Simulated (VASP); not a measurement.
## NaI: single point with PBE

The system is NaI.

```xyz
16
Lattice="0.0000 6.5017 6.5017 6.5017 0.0000 6.5017 6.5017 6.5017 0.0000" Properties=species:S:1:pos:R:3 pbc="T T T"
Na    0.9745   -0.3651    0.1228
Na    3.0550    3.2602   -0.7723
Na    4.0667    0.4476    3.2631
Na    6.2415    3.5419    2.6197
Na    0.6430    3.1615    3.6691
Na    4.1599    7.2847    3.0215
Na    2.1477    1.9166    6.4336
Na    6.7225    5.5853    6.9983
I     3.3892    3.2655    3.6508
I     6.6756    5.8885    3.9654
I     6.8219    2.0387    7.3243
I     9.6036    5.5950    6.9449
I     3.6055    7.2781    6.1586
I     6.4102   10.2343    6.1741
I     6.9518    6.9273   10.0241
I     9.7326   10.4370    8.1245
```

```yaml
Program: VASP 6.6.1
Task: single point
Functional: PBE
Potentials_or_basis: VASP PAW PBE potentials, release 64 (Na_pv, I)
Cutoff: 520 eV
k_mesh: 1 × 1 × 1
Occupations: fermi-dirac, width 0.05 eV
Spin: no spin polarisation
```

```json
{
 "Pressure": "4.8 GPa",
 "Largest force": "2.005 eV/Å"
}
```

Forces on the atoms (eV/Å):
```
Na   0.704 -0.432 -0.154
Na  -0.443  0.339 -0.682
Na  -0.399 -0.320 -0.204
Na   0.017 -0.725 -0.036
Na  -0.348 -0.179 -1.225
Na  -0.152 -0.028 -0.092
Na   0.382 -0.216 -0.257
Na  -0.688 -0.259  0.094
I    0.508 -0.121  0.386
I    0.524  0.725  0.422
I   -0.838  1.692  0.675
I    0.188  1.333  0.364
I    1.280 -1.221  0.080
I   -1.275 -0.738  0.299
I    0.169  0.148 -0.450
I    0.373  0.003  0.777
```

Stress tensor (GPa, compression positive):
```
 4.73 -0.42 -0.01
-0.42  6.18  0.77
-0.01  0.77  3.37
```

Levels at points of the mesh, in eV from the Fermi level:
```
           k point  band 53  band 54  band 55  band 56  band 57  band 58  band 59  band 60
(0.00, 0.00, 0.00)    -1.90    -1.73    -1.67    -1.20     1.34     2.51     2.68     3.02
```

It took 3.2 min on 1 thread of Intel Xeon 8259CL, with other jobs on the host, peak memory 0.64 GiB.

Caveat: the k points lie up to 0.84 Å⁻¹ apart, too coarse for converged energies, forces and pressures; spin-orbit coupling is left out, which moves the levels of the heavy elements; forces of over 1 eV/Å act on the atoms, so gaps and moduli don't describe the material at rest.
